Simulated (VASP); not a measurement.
# Cd3PdN (Pm-3m) in VASP: single point with PBE

Aim: the single point of Cd3PdN with PBE.

All numbers are computed with VASP 6.6.1; they aren't measurements. Logs are shortened: lines on timing, memory, paths and dates and some standing lists are left out, and cuts for length are marked.

**1. The cell of the first run**

It takes space group Pm-3m (No. 221, cubic). The conventional cell has a = 4.589 Å, b = 4.589 Å, c = 4.589 Å, α = 90.00°, β = 90.00°, γ = 90.00°. Within 4.3 Å of N (site symmetry m-3m) lie 12 Cd at 3.25 Å and 8 Pd at 3.97 Å. Pd (site symmetry m-3m) has 6 Cd at 2.29 Å within 3.0 Å. Cd (site symmetry 4/mmm) has 2 Pd at 2.29 Å within 3.0 Å.

**2. Single point, PBE**

POSCAR reads:

```
Cd3PdN
1.0
    4.5892750000      0.0000000000      0.0000000000
    0.0000000000      4.5892750000      0.0000000000
    0.0000000000      0.0000000000      4.5892750000
N Pd Cd
1 1 3
Direct
    0.0000000000      0.0000000000      0.0000000000
    0.5000000000      0.5000000000      0.5000000000
    0.0000000000      0.5000000000      0.5000000000
    0.5000000000      0.0000000000      0.5000000000
    0.5000000000      0.5000000000      0.0000000000
```

INCAR.step1 reads:

```
PREC = Accurate ; ENCUT = 520
EDIFF = 1E-6 ; ISMEAR = -1
SIGMA = 0.1 ; LREAL = F
LASPH = T ; NELM = 120
ALGO = Normal ; ISIF = 2
LWAVE = F ; LCHARG = T
LMAXMIX = 4 ; GGA = PE
NBANDS = 34 ; GGA_COMPAT = F
NEDOS = 2001 ; LORBIT = 11
```

KPOINTS.step1 reads:

```
Automatic mesh
0
Gamma
  7 7 7
```

INCAR.step2 reads:

```
PREC = Accurate ; ENCUT = 520
EDIFF = 1E-6 ; ISMEAR = -5
SIGMA = 0.1 ; LREAL = F
LASPH = T ; NELM = 120
ALGO = Normal ; ISIF = 2
LWAVE = F ; LCHARG = F
LMAXMIX = 4 ; GGA = PE
LORBIT = 10 ; NEDOS = 2001
ICHARG = 11 ; GGA_COMPAT = F
```

KPOINTS.step2 reads:

```
Automatic mesh
0
Gamma
  11 11 11
```

Potentials or basis: VASP PAW PBE potentials, release 64 (N, Pd, Cd).

The run is started by

```sh
$ cat potpaw_PBE.64/N/POTCAR potpaw_PBE.64/Pd/POTCAR potpaw_PBE.64/Cd/POTCAR > POTCAR
$ cp INCAR.step1 INCAR
$ cp KPOINTS.step1 KPOINTS
$ mpirun -np 1 vasp_std > vasp.out
$ cp INCAR.step2 INCAR
$ cp KPOINTS.step2 KPOINTS
$ mpirun -np 1 vasp_std > vasp.out
```

OUTCAR:

```text
PREC = Accurate
   ENCUT = 520
   EDIFF = 1E-6
   ISMEAR = -5
   LREAL = F
   LASPH = T
   NELM = 120
   ISIF = 2
   GGA = PE
   LORBIT = 10
   ICHARG = 11

 ion  position               nearest neighbor table
   1  0.000  0.000  0.000-
   2  0.500  0.500  0.500-   3 2.29   4 2.29   5 2.29   5 2.29   4 2.29   3 2.29
   3  0.000  0.500  0.500-   2 2.29   2 2.29   5 3.25   5 3.25   4 3.25   4 3.25   4 3.25   5 3.25
                             5 3.25   4 3.25
   4  0.500  0.000  0.500-   2 2.29   2 2.29   5 3.25   5 3.25   3 3.25   3 3.25   5 3.25   5 3.25
                             3 3.25   3 3.25
   5  0.500  0.500  0.000-   2 2.29   2 2.29   4 3.25   3 3.25   3 3.25   4 3.25   4 3.25   4 3.25
                             3 3.25   3 3.25

  LATTYP: Found a simple cubic cell.
 ALAT       =     4.5892750000

  Lattice vectors:

 A1 = (   4.5892750000,   0.0000000000,   0.0000000000)
 A2 = (   0.0000000000,   4.5892750000,   0.0000000000)
 A3 = (   0.0000000000,   0.0000000000,   4.5892750000)

Analysis of symmetry for initial positions (statically):
=====================================================================
 Subroutine PRICEL returns:
 Original cell was already a primitive cell.

 Routine SETGRP: Setting up the symmetry group for a
 simple cubic supercell.

 Subroutine GETGRP returns: Found 48 space group operations
 (whereof 48 operations were pure point group operations)
 out of a pool of 48 trial point group operations.

The static configuration has the point symmetry O_h .

Analysis of symmetry for dynamics (positions and initial velocities):
=====================================================================
 Subroutine PRICEL returns:
 Original cell was already a primitive cell.

 Routine SETGRP: Setting up the symmetry group for a
 simple cubic supercell.

 Subroutine GETGRP returns: Found 48 space group operations
 (whereof 48 operations were pure point group operations)
 out of a pool of 48 trial point group operations.

The dynamic configuration has the point symmetry O_h .

 Subroutine INISYM returns: Found 48 space group operations
 (whereof 48 operations are pure point group operations),
 and found     1 'primitive' translations

----------------------------------------------------------------------------------------

                                     Primitive cell

  volume of cell :      96.6568

  direct lattice vectors                    reciprocal lattice vectors
     4.589275000  0.000000000  0.000000000     0.217899341  0.000000000  0.000000000
     0.000000000  4.589275000  0.000000000     0.000000000  0.217899341  0.000000000
     0.000000000  0.000000000  4.589275000     0.000000000  0.000000000  0.217899341

  length of vectors
     4.589275000  4.589275000  4.589275000     0.217899341  0.217899341  0.217899341

  position of ions in fractional coordinates (direct lattice)
     0.000000000  0.000000000  0.000000000
     0.500000000  0.500000000  0.500000000
     0.000000000  0.500000000  0.500000000
     0.500000000  0.000000000  0.500000000
     0.500000000  0.500000000  0.000000000

  ion indices of the primitive-cell ions
   primitive index   ion index
                 1           1
                 2           2
                 3           3
                 4           4
                 5           5

----------------------------------------------------------------------------------------

 KPOINTS: Automatic mesh

Automatic generation of k-mesh.
 Grid dimensions read from file:
 generate k-points for:   11   11   11

 Generating k-lattice:

  Cartesian coordinates                     Fractional coordinates (reciprocal lattice)
     0.019809031  0.000000000  0.000000000     0.090909091  0.000000000  0.000000000
     0.000000000  0.019809031  0.000000000     0.000000000  0.090909091  0.000000000
     0.000000000  0.000000000  0.019809031     0.000000000  0.000000000  0.090909091

  Length of vectors
     0.019809031  0.019809031  0.019809031

  Shift w.r.t. Gamma in fractional coordinates (k-lattice)
     0.000000000  0.000000000  0.000000000

 TETIRR: Found    651 inequivalent tetrahedra from     7986

 Subroutine IBZKPT returns following result:
 ===========================================

 Found     56 irreducible k-points:

 Following reciprocal coordinates:
            Coordinates               Weight
  0.000000  0.000000  0.000000      1.000000
  0.090909  0.000000  0.000000      6.000000
  0.181818  0.000000  0.000000      6.000000
  0.272727  0.000000  0.000000      6.000000
  0.363636  0.000000  0.000000      6.000000
  0.454545  0.000000  0.000000      6.000000
[... 16 lines left out ...]
  0.181818  0.090909  0.090909     24.000000
  0.272727  0.090909  0.090909     24.000000
 [... further k-points ...]
   k-points           NKPTS =     56   k-points in BZ     NKDIM =     56   number of bands    NBANDS=     30
   number of dos      NEDOS =   2001   number of ions     NIONS =      5
   total plane-waves  NPLWV =  46656
   dimension x,y,z NGX =    36 NGY =   36 NGZ =   36
   dimension x,y,z NGXF=    72 NGYF=   72 NGZF=   72
   ions per type =               1   1   3
   NGX,Y,Z   is equivalent  to a cutoff of  13.04, 13.04, 13.04 a.u.
   NGXF,Y,Z  is equivalent  to a cutoff of  26.08, 26.08, 26.08 a.u.
 SYSTEM =  unknown system
   PREC   = accura    normal or accurate (medium, high low for compatibility)
   ISTART =      0    job   : 0-new  1-cont  2-samecut
   ICHARG =     11    charge: 1-file 2-atom 10-const
   ISPIN  =      1    spin polarized calculation?
   LNONCOLLINEAR =      F non collinear calculations
   LSORBIT =      F    spin-orbit coupling
   LASPH  =      T    aspherical Exc in radial PAW
   ENCUT  =  520.0 eV  38.22 Ry    6.18 a.u.   8.53  8.53  8.53*2*pi/ulx,y,z
   NELM   =    120;   NELMIN=  2; NELMDL=  0     # of ELM steps
   EDIFF  = 0.1E-05   stopping-criterion for ELM
   LREAL  =      F    real-space projection
   EDIFFG = 0.1E-04   stopping-criterion for IOM
   NSW    =      0    number of steps for IOM
   IBRION =     -1    ionic relax: 0-MD 1-quasi-New 2-CG
   NFREE  =      0    steps in history (QN), initial steepest desc. (CG)
   ISIF   =      2    stress and relaxation
   ISYM   =      2    0-nonsym 1-usesym 2-fastsym
   POTIM  = 0.5000    time-step for ionic-motion
   TEBEG  =    0.0;   TEEND  =   0.0 temperature during run
   PSTRESS=    0.0 pullay stress
   NELECT =      51.0000    total number of electrons
   NUPDOWN=      -1.0000    fix difference up-down
   EMIN   =  10.00;   EMAX   =-10.00  energy-range for DOS
   EFERMI =   0.00;   METHOD = LEGACY
   ISMEAR =    -5;   SIGMA  =   0.10  broadening in eV -4-tet -1-fermi 0-gaus
   EFERMI_NEDOS =   21; number of points for ismear=-14 and -15
   IALGO  =     38    algorithm
   IMIX   =      4    mixing-type and parameters
     AMIX     =   0.40;   BMIX     =  1.00
     AMIX_MAG =   1.60;   BMIX_MAG =  1.00
  volume/ion in A,a.u.               =      19.33       130.45
  Fermi-wavevector in a.u.,A,eV,Ry     =   1.322881  2.499883 23.810391  1.750014
  Thomas-Fermi vector in A             =   2.452530
   LORBIT       =     10    0 simple, 1 ext, 2 COOP (PROOUT), +10 PAW based schemes
   GGA     = PE    functional components
   LHFCALC =     F    Hartree Fock is set to
   AEXX    =    0.0000 exact exchange contribution
   IVDW    =     0    specifies the selected vdW correction
   LEPSILON=     F    determine dielectric tensor
   LRPA    =     F    only Hartree local field effects (RPA)
 non-spin polarized calculation
 Fermi weights with tetrahedron method with Bloechl corrections
  energy-cutoff  :      520.00
  volume of cell :       96.66
 maximum number of plane-waves:      2622
 NGX is ok and might be reduce to    36

 number of electron      50.9999960 magnetization

 Free energy of the ion-electron system (eV)
  ---------------------------------------------------
  ext. energy  EPLUGINS =         0.00000000
  ---------------------------------------------------
  free energy    TOTEN  =        -7.09704275 eV

  energy without entropy =       -7.09704275  energy(sigma->0) =       -7.09704275

 E-fermi :   2.7131     XC(G=0): -10.6780

 val. band max:        2.6948034971   @ k =   0.4545   0.0909   0.0000
 cond. band min:       2.7244747242   @ k =   0.3636   0.2727   0.2727
 fundamental gap:      0.0296712270
 Fermi energy:         2.7131432246

 k-point     1 :       0.0000    0.0000    0.0000
  band No.  band energies     occupation
      1      -9.2473      2.00000
      2      -7.1883      2.00000
      3      -7.1801      2.00000
      4      -7.1801      2.00000
      5      -6.9396      2.00000
      6      -6.9396      2.00000
[... 22 lines left out ...]
     29       6.6930      0.00000
     30       6.6930      0.00000

 k-point     2 :       0.0909    0.0000    0.0000
  band No.  band energies     occupation
      1      -9.2385      2.00000
      2      -7.1846      2.00000
      3      -7.1791      2.00000
      4      -7.1056      2.00000
      5      -6.9368      2.00000
      6      -6.9067      2.00000
[... 22 lines left out ...]
     29       6.7118      0.00000
     30       7.0862      0.00000

 k-point     3 :       0.1818    0.0000    0.0000
  band No.  band energies     occupation
      1      -9.2147      2.00000
      2      -7.1820      2.00000
      3      -7.1764      2.00000
      4      -6.9291      2.00000
      5      -6.8869      2.00000
      6      -6.8110      2.00000
[... 682 lines left out ...]
     29       7.3464      0.00000
     30       8.1324      0.00000

 k-point    24 :       0.2727    0.0909    0.0909
  band No.  band energies     occupation
      1      -9.1723      2.00000
      2      -7.1005      2.00000
      3      -7.1001      2.00000
      4      -6.8541      2.00000
      5      -6.6577      2.00000
      6      -6.6239      2.00000
[... 22 lines left out ...]
     29       7.3161      0.00000
     30       8.4960      0.00000

 [... further k-points ...]

------------------------ aborting loop because EDIFF is reached ----------------------------------------

  FORCE on cell =-STRESS in cart. coord.  units (eV):
  Direction    XX          YY          ZZ          XY          YZ          ZX
  --------------------------------------------------------------------------------------
  -------------------------------------------------------------------------------------
  Total       18.9194670     18.9194670     18.9194670     -0.0000000     -0.0000000     -0.0000000
  in kB      313.6080718    313.6080718    313.6080718     -0.0000000     -0.0000000     -0.0000000
  external PRESSURE =     313.6080718 kB  Pullay stress =       0.0000000 kB

 VOLUME and BASIS-vectors are now :
 -----------------------------------------------------------------------------
  energy-cutoff  :      520.00
  volume of cell :       96.66
      direct lattice vectors                 reciprocal lattice vectors
     4.589275000  0.000000000  0.000000000     0.217899341  0.000000000  0.000000000
     0.000000000  4.589275000  0.000000000     0.000000000  0.217899341  0.000000000
     0.000000000  0.000000000  4.589275000     0.000000000  0.000000000  0.217899341

 POSITION                                       TOTAL-FORCE (eV/Angst)
 -----------------------------------------------------------------------------------
      0.00000      0.00000      0.00000         0.000000      0.000000      0.000000
      2.29464      2.29464      2.29464         0.000000      0.000000      0.000000
      0.00000      2.29464      2.29464         0.000000      0.000000      0.000000
      2.29464      0.00000      2.29464         0.000000      0.000000      0.000000
      2.29464      2.29464      0.00000         0.000000      0.000000      0.000000
 -----------------------------------------------------------------------------------
    total drift:                                0.000000      0.000000      0.000000

  FREE ENERGIE OF THE ION-ELECTRON SYSTEM (eV)
  ---------------------------------------------------
  free  energy   TOTEN  =        -7.0970427518 eV

  energy  without entropy=       -7.0970427518  energy(sigma->0) =       -7.09704275

 total charge

# of ion       s       p       d       tot
------------------------------------------
    1        1.353   1.975   0.000   3.327
    2        0.781   0.675   9.059  10.515
    3        0.600   0.324   9.563  10.487
    4        0.600   0.324   9.563  10.487
    5        0.600   0.324   9.563  10.487
--------------------------------------------------
tot          3.934   3.621  37.749  45.304
```

Wall time 2.7 min (1 thread of Intel Xeon 8481C, shared host); peak memory 0.3 GiB.

What came out:

```yaml
Valence_electrons_inside_the_program's_atomic_spheres: N 3.33; Pd 10.52; Cd 10.49
```

Levels at points of the mesh, in eV from the Fermi level:
| k point | band 21 | band 22 | band 23 | band 24 | band 25 | band 26 | band 27 | band 28 | band 29 | band 30 |
| --- | --- | --- | --- | --- | --- | --- | --- | --- | --- | --- |
| (0.00, 0.00, 0.00) | -2.39 | -2.39 | -1.38 | -1.38 | -1.38 | 1.80 | 1.80 | 1.80 | 3.98 | 3.98 |
